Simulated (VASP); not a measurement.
# Ti (P-1) in VASP: single point with revPBE+D3(BJ)+U

Aim: the single point of Ti with revPBE+D3(BJ)+U.

Program: VASP 6.6.1. These are calculated values, not measurements. Logs are shortened: lines on timing, memory, paths and dates and some standing lists are left out, and cuts for length are marked.

## Step 1: The cell of the first run

The typed cell holds 1 atom: a = 3.434 Å, b = 3.333 Å, c = 3.998 Å, α = 53.48°, β = 53.49°, γ = 66.78°.

## Step 2: Single point, revPBE+D3(BJ)+U (the cell strained at random)

File INCAR:

```
SYSTEM = Ti
ALGO = All
EDIFF = 1E-6
ENCUT = 550
GGA = RE
GGA_COMPAT = .FALSE.
ISEARCH = 1
ISIF = 2
ISMEAR = 0
IVDW = 12
KPAR = 4
LASPH = .TRUE.
LCHARG = .FALSE.
LDAU = .TRUE.
LDAUJ = 0
LDAUL = 2
LDAUPRINT = 1
LDAUTYPE = 2
LDAUU = 8
LMAXMIX = 4
LREAL = .FALSE.
LWAVE = .FALSE.
NBANDS = 12
NELM = 300
PREC = Accurate
SIGMA = 0.1
```

File KPOINTS:

```
k-points
0
G
  8 9 9
  0 0 0
```

File POSCAR:

```
Ti
1.0
    0.0824134748      2.7886969249      2.0017086041
    2.6947550401      0.1337366970      1.9570023075
    2.8048142045      2.8492355819     -0.0046695751
Ti
1
Direct
   -0.0262580000      0.0218050000      0.0366920000
```

Potentials or basis: VASP PAW PBE potentials, release 64 (Ti_sv).

Started as:

```console
cat potpaw_PBE.64/Ti_sv/POTCAR > POTCAR
mpirun -np 4 vasp_std > vasp.out
```

OUTCAR:

```text
SYSTEM = Ti
   EDIFF = 1E-6
   ENCUT = 550
   GGA = RE
   ISIF = 2
   ISMEAR = 0
   IVDW = 12
   LASPH = .TRUE.
   LREAL = .FALSE.
   NELM = 300
   PREC = Accurate
 IVDW          = 12

 ion  position               nearest neighbor table
   1  0.974  0.022  0.037-

  LATTYP: Found a triclinic cell.
 ALAT       =     9.3702251594
 B/A-ratio  =     0.8900157449
 C/A-ratio  =     1.2509428788
 COS(alpha) =     0.0011495265
 COS(beta)  =     0.6870339311
 COS(gamma) =     0.7267004910

  Lattice vectors:

 A1 = (   8.0571430247,  -2.5338829139,  -4.0574626550)
 A2 = (   8.1119108099,   0.3280120510,   1.9076264358)
 A3 = (   2.5852194697,  -5.5900532328,  -9.9731758741)

Analysis of symmetry for initial positions (statically):
=====================================================================
 Subroutine PRICEL returns:
 Original cell was already a primitive cell.

 Routine SETGRP: Setting up the symmetry group for a
 triclinic supercell.

 Subroutine GETGRP returns: Found  2 space group operations
 (whereof  1 operations were pure point group operations)
 out of a pool of  2 trial point group operations.

The static configuration has the point symmetry C_1 .
 The point group associated with its full space group is S_2 .

Analysis of symmetry for dynamics (positions and initial velocities):
=====================================================================
 Subroutine PRICEL returns:
 Original cell was already a primitive cell.

 Routine SETGRP: Setting up the symmetry group for a
 triclinic supercell.

 Subroutine GETGRP returns: Found  2 space group operations
 (whereof  1 operations were pure point group operations)
 out of a pool of  2 trial point group operations.

The dynamic configuration has the point symmetry C_1 .
 The point group associated with its full space group is S_2 .

 Subroutine INISYM returns: Found  2 space group operations
 (whereof  1 operations are pure point group operations),
 and found     1 'primitive' translations

----------------------------------------------------------------------------------------

                                     Primitive cell

  volume of cell :      29.5010

  direct lattice vectors                    reciprocal lattice vectors
     0.082413475  2.788696925  2.001708604    -0.189030446  0.186489044  0.247547137
     2.694755040  0.133736697  1.957002308     0.193768467 -0.190326011  0.257176508
     2.804814204  2.849235582 -0.004669575     0.175918998  0.177378155 -0.254358706

  length of vectors
     3.433723905  3.333083897  3.998143060     0.363029279  0.374045406  0.356523288

  position of ions in fractional coordinates (direct lattice)
     0.973742000  0.021805000  0.036692000

  ion indices of the primitive-cell ions
   primitive index   ion index
                 1           1

----------------------------------------------------------------------------------------

 KPOINTS: k-points

Automatic generation of k-mesh.
 Grid dimensions read from file:
 generate k-points for:    8    9    9

 Generating k-lattice:

  Cartesian coordinates                     Fractional coordinates (reciprocal lattice)
    -0.023628806  0.023311130  0.030943392     0.125000000 -0.000000000 -0.000000000
     0.021529830 -0.021147335  0.028575168     0.000000000  0.111111111  0.000000000
     0.019546555  0.019708684 -0.028262078    -0.000000000 -0.000000000  0.111111111

  Length of vectors
     0.045378660  0.041560601  0.039613699

  Shift w.r.t. Gamma in fractional coordinates (k-lattice)
     0.000000000  0.000000000  0.000000000

 Subroutine IBZKPT returns following result:
 ===========================================

 Found    325 irreducible k-points:

 Following reciprocal coordinates:
            Coordinates               Weight
  0.000000  0.000000  0.000000      1.000000
  0.125000  0.000000 -0.000000      2.000000
  0.250000  0.000000 -0.000000      2.000000
  0.375000  0.000000  0.000000      2.000000
  0.500000  0.000000 -0.000000      1.000000
  0.000000  0.111111 -0.000000      2.000000
[... 16 lines left out ...]
  0.125000  0.333333 -0.000000      2.000000
  0.250000  0.333333 -0.000000      2.000000
 [... further k-points ...]
   k-points           NKPTS =    325   k-points in BZ     NKDIM =    325   number of bands    NBANDS=     12
   number of dos      NEDOS =    301   number of ions     NIONS =      1
   total plane-waves  NPLWV =  25088
   dimension x,y,z NGX =    28 NGY =   28 NGZ =   32
   dimension x,y,z NGXF=    56 NGYF=   56 NGZF=   64
   ions per type =               1
   NGX,Y,Z   is equivalent  to a cutoff of  13.56, 13.97, 13.31 a.u.
   NGXF,Y,Z  is equivalent  to a cutoff of  27.11, 27.93, 26.61 a.u.
 SYSTEM =  Ti
   PREC   = accura    normal or accurate (medium, high low for compatibility)
   ISTART =      0    job   : 0-new  1-cont  2-samecut
   ICHARG =      2    charge: 1-file 2-atom 10-const
   ISPIN  =      1    spin polarized calculation?
   LNONCOLLINEAR =      F non collinear calculations
   LSORBIT =      F    spin-orbit coupling
   LASPH  =      T    aspherical Exc in radial PAW
   ENCUT  =  550.0 eV  40.42 Ry    6.36 a.u.   6.57  6.37  7.65*2*pi/ulx,y,z
   NELM   =    300;   NELMIN=  2; NELMDL= -5     # of ELM steps
   EDIFF  = 0.1E-05   stopping-criterion for ELM
   LREAL  =      F    real-space projection
   EDIFFG = 0.1E-04   stopping-criterion for IOM
   NSW    =      0    number of steps for IOM
   IBRION =     -1    ionic relax: 0-MD 1-quasi-New 2-CG
   NFREE  =      0    steps in history (QN), initial steepest desc. (CG)
   ISIF   =      2    stress and relaxation
   ISYM   =      2    0-nonsym 1-usesym 2-fastsym
   POTIM  = 0.5000    time-step for ionic-motion
   TEBEG  =    0.0;   TEEND  =   0.0 temperature during run
   PSTRESS=    0.0 pullay stress
   NELECT =      12.0000    total number of electrons
   NUPDOWN=      -1.0000    fix difference up-down
   EMIN   =  10.00;   EMAX   =-10.00  energy-range for DOS
   EFERMI =   0.00;   METHOD = LEGACY
   ISMEAR =     0;   SIGMA  =   0.10  broadening in eV -4-tet -1-fermi 0-gaus
   EFERMI_NEDOS =   21; number of points for ismear=-14 and -15
   IALGO  =     58    algorithm
   IMIX   =      4    mixing-type and parameters
     AMIX     =   0.40;   BMIX     =  1.00
     AMIX_MAG =   1.60;   BMIX_MAG =  1.00
  volume/ion in A,a.u.               =      29.50       199.08
  Fermi-wavevector in a.u.,A,eV,Ry     =   1.212988  2.292214 20.018784  1.471339
  Thomas-Fermi vector in A             =   2.348454
   LORBIT       =      0    0 simple, 1 ext, 2 COOP (PROOUT), +10 PAW based schemes
 LDA+U is selected, type is set to LDAUTYPE =  2
   angular momentum for each species LDAUL =     2
   U (eV)           for each species LDAUU =   8.0
   J (eV)           for each species LDAUJ =   0.0
   GGA     = RE    functional components
   LHFCALC =     F    Hartree Fock is set to
   AEXX    =    0.0000 exact exchange contribution
   IVDW    =    12    specifies the selected vdW correction
   LEPSILON=     F    determine dielectric tensor
   LRPA    =     F    only Hartree local field effects (RPA)
 non-spin polarized calculation
 Gauss-broadening in eV      SIGMA  =   0.10
  energy-cutoff  :      550.00
  volume of cell :       29.50
 maximum number of plane-waves:       883
 NGX is ok and might be reduce to    28

atom =   1  type =  1  l = 2

 onsite density matrix

spin component  1

  0.0275 -0.0175  0.0065 -0.0201 -0.0016
 -0.0175  0.3597  0.0106  0.3556  0.0218
  0.0065  0.0106  0.0182  0.0109  0.0006
 -0.0201  0.3556  0.0109  0.4053  0.0249
 -0.0016  0.0218  0.0006  0.0249  0.0280

spin component  2

  0.0275 -0.0175  0.0065 -0.0201 -0.0016
 -0.0175  0.3597  0.0106  0.3556  0.0218
  0.0065  0.0106  0.0182  0.0109  0.0006
 -0.0201  0.3556  0.0109  0.4053  0.0249
 -0.0016  0.0218  0.0006  0.0249  0.0280

 occupancies and eigenvectors

  o =  0.0139  v =  0.4879  0.0101 -0.8719  0.0396  0.0088  0.0000  0.0000  0.0000  0.0000  0.0000      0.0000  0.0000  0.0000  0.0000  0.0000  0.0000  0.0000  0.0000  0.0000  0.0000
  o =  0.0139  v =  0.0000  0.0000  0.0000  0.0000  0.0000  0.4879  0.0101 -0.8719  0.0396  0.0088      0.0000  0.0000  0.0000  0.0000  0.0000  0.0000  0.0000  0.0000  0.0000  0.0000
  o =  0.0251  v = -0.0721  0.5419 -0.0527 -0.5503  0.6289  0.0000  0.0000  0.0000  0.0000  0.0000      0.0000  0.0000  0.0000  0.0000  0.0000  0.0000  0.0000  0.0000  0.0000  0.0000
  o =  0.0251  v =  0.0000  0.0000  0.0000  0.0000  0.0000 -0.0721  0.5419 -0.0527 -0.5503  0.6289      0.0000  0.0000  0.0000  0.0000  0.0000  0.0000  0.0000  0.0000  0.0000  0.0000
  o =  0.0272  v =  0.0000  0.0000  0.0000  0.0000  0.0000 -0.2160  0.4531 -0.1407 -0.3834 -0.7624      0.0000  0.0000  0.0000  0.0000  0.0000  0.0000  0.0000  0.0000  0.0000  0.0000
  o =  0.0272  v = -0.2160  0.4531 -0.1407 -0.3834 -0.7624  0.0000  0.0000  0.0000  0.0000  0.0000      0.0000  0.0000  0.0000  0.0000  0.0000  0.0000  0.0000  0.0000  0.0000  0.0000
  o =  0.0307  v =  0.0000  0.0000  0.0000  0.0000  0.0000 -0.8418 -0.1869 -0.4656  0.1363  0.1448      0.0000  0.0000  0.0000  0.0000  0.0000  0.0000  0.0000  0.0000  0.0000  0.0000
  o =  0.0307  v = -0.8418 -0.1869 -0.4656  0.1363  0.1448  0.0000  0.0000  0.0000  0.0000  0.0000      0.0000  0.0000  0.0000  0.0000  0.0000  0.0000  0.0000  0.0000  0.0000  0.0000
  o =  0.7417  v = -0.0371  0.6827  0.0207  0.7280  0.0464  0.0000  0.0000  0.0000  0.0000  0.0000      0.0000  0.0000  0.0000  0.0000  0.0000  0.0000  0.0000  0.0000  0.0000  0.0000
  o =  0.7417  v =  0.0000  0.0000  0.0000  0.0000  0.0000 -0.0371  0.6827  0.0207  0.7280  0.0464      0.0000  0.0000  0.0000  0.0000  0.0000  0.0000  0.0000  0.0000  0.0000  0.0000

 number of electron      11.9999999 magnetization

 Free energy of the ion-electron system (eV)
  ---------------------------------------------------
  ext. energy  EPLUGINS =         0.00000000
  ---------------------------------------------------
  free energy    TOTEN  =        -1.84594436 eV

  energy without entropy =       -1.84080721  energy(sigma->0) =       -1.84337578

 E-fermi :   4.6234     XC(G=0):  -9.0849

 val. band max:        4.6234252487   @ k =  -0.2500   0.4444   0.3333
 cond. band min:       4.6258749419   @ k =  -0.3750   0.3333   0.2222
 fundamental gap:      0.0024496932
 Fermi energy:         4.6233731698

 k-point     1 :       0.0000    0.0000    0.0000
  band No.  band energies     occupation
      1     -53.7254      2.00000
      2     -30.7713      2.00000
      3     -29.3519      2.00000
      4     -29.2869      2.00000
      5      -0.8425      2.00000
      6       2.9888      2.00000
      7       7.3107      0.00000
      8       7.3312      0.00000
      9       7.7884      0.00000
     10       9.5120      0.00000
     11      17.4511      0.00000
     12      17.1562      0.00000

 k-point     2 :       0.1250    0.0000   -0.0000
  band No.  band energies     occupation
      1     -53.7237      2.00000
      2     -30.7794      2.00000
      3     -29.3568      2.00000
      4     -29.2934      2.00000
      5      -0.5034      2.00000
      6       3.0226      2.00000
      7       7.1225      0.00000
      8       7.3316      0.00000
      9       7.8477      0.00000
     10       9.3771      0.00000
     11      16.9503      0.00000
     12      19.0632      0.00000

 k-point     3 :       0.2500    0.0000   -0.0000
  band No.  band energies     occupation
      1     -53.7196      2.00000
      2     -30.7991      2.00000
      3     -29.3687      2.00000
      4     -29.3088      2.00000
      5       0.4773      2.00000
      6       3.0806      2.00000
      7       6.4413      0.00000
      8       7.4679      0.00000
      9       8.0557      0.00000
     10       9.2217      0.00000
     11      16.2673      0.00000
     12      21.7416      0.00000
[... 286 lines left out ...]
 k-point    23 :       0.1250    0.3333   -0.0000
  band No.  band energies     occupation
      1     -53.7136      2.00000
      2     -30.8059      2.00000
      3     -29.4024      2.00000
      4     -29.3310      2.00000
      5       1.7794      2.00000
      6       3.2867      2.00000
      7       5.9607      0.00000
      8       7.7052      0.00000
      9       7.8332      0.00000
     10       9.1200      0.00000
     11      12.4546      0.00000
     12      13.2701      0.00000

 k-point    24 :       0.2500    0.3333   -0.0000
  band No.  band energies     occupation
      1     -53.7106      2.00000
      2     -30.8103      2.00000
      3     -29.4136      2.00000
      4     -29.3464      2.00000
      5       2.5364      2.00000
      6       3.4896      2.00000
      7      13.2270      0.00002
      8       5.7944      0.00000
      9       7.4999      0.00000
     10       9.0715      0.00000
     11      27.8539      0.00000
     12      24.9633      0.00000

 [... further k-points ...]

------------------------ aborting loop because EDIFF is reached ----------------------------------------

 Edisp (eV)   -0.65004

 E8    (eV) :    -0.4715

  FORCE on cell =-STRESS in cart. coord.  units (eV):
  Direction    XX          YY          ZZ          XY          YZ          ZX
  --------------------------------------------------------------------------------------
  -------------------------------------------------------------------------------------
  Total      -1.68852    -1.66491    -1.27831     0.38397    -0.03395     0.03770
  in kB     -91.70225   -90.42014   -69.42408    20.85287    -1.84358     2.04758
  external pressure =      -83.85 kB  Pullay stress =        0.00 kB

 VOLUME and BASIS-vectors are now :
 -----------------------------------------------------------------------------
  energy-cutoff  :      550.00
  volume of cell :       29.50
      direct lattice vectors                 reciprocal lattice vectors
     0.082413475  2.788696925  2.001708604    -0.189030446  0.186489044  0.247547137
     2.694755040  0.133736697  1.957002308     0.193768467 -0.190326011  0.257176508
     2.804814204  2.849235582 -0.004669575     0.175918998  0.177378155 -0.254358706

 POSITION                                       TOTAL-FORCE (eV/Angst)
 -----------------------------------------------------------------------------------
      0.24192      2.82293      1.99165         0.000000      0.000000     -0.000000
 -----------------------------------------------------------------------------------
    total drift:                               -0.000002     -0.000002      0.000003

  FREE ENERGIE OF THE ION-ELECTRON SYSTEM (eV)
  ---------------------------------------------------
  free  energy   TOTEN  =        -2.4959877549 eV

  energy  without entropy=       -2.4908505888  energy(sigma->0) =       -2.49341917
```

It took 2.5 min on 4 MPI ranks of AMD EPYC 7R13 (Zen 3), shared host; peak memory 0.34 GiB.

Results:

```yaml
Free_energy: -2.4960 eV
Pressure: -8.4 GPa
Band_gap_on_the_k_mesh: zero (bands 6 and 7 overlap by 0.81 eV)
Dispersion_energy_per_atom: -0.650 eV
```

Levels at points of the mesh, in eV from the Fermi level:
| k point | band 2 | band 3 | band 4 | band 5 | band 6 | band 7 | band 8 | band 9 | band 10 | band 11 |
| --- | --- | --- | --- | --- | --- | --- | --- | --- | --- | --- |
| (0.00, 0.00, 0.00) | -35.39 | -33.98 | -33.91 | -5.47 | -1.63 | 2.69 | 2.71 | 3.17 | 4.89 | 12.83 |
| (0.50, 0.00, 0.00) | -35.45 | -34.01 | -33.95 | -1.52 | -1.15 | -0.59 | 3.34 | 3.79 | 4.61 | 5.65 |

Eigenvalues of the final occupation matrices:
```csv
site,spin,trace,eigenvalues
site 1 d,1,0.84,0.01 0.03 0.03 0.03 0.74
site 1 d,2,0.84,0.01 0.03 0.03 0.03 0.74
```

Caveat: the cell differs from its parent crystal (the cell strained at random); the cell stands under tension; the PAW data sets were made with another functional, which shifts forces and pressure a little; U without spin polarisation on a metal has little footing; the U is typed as a test and isn't derived for this compound.
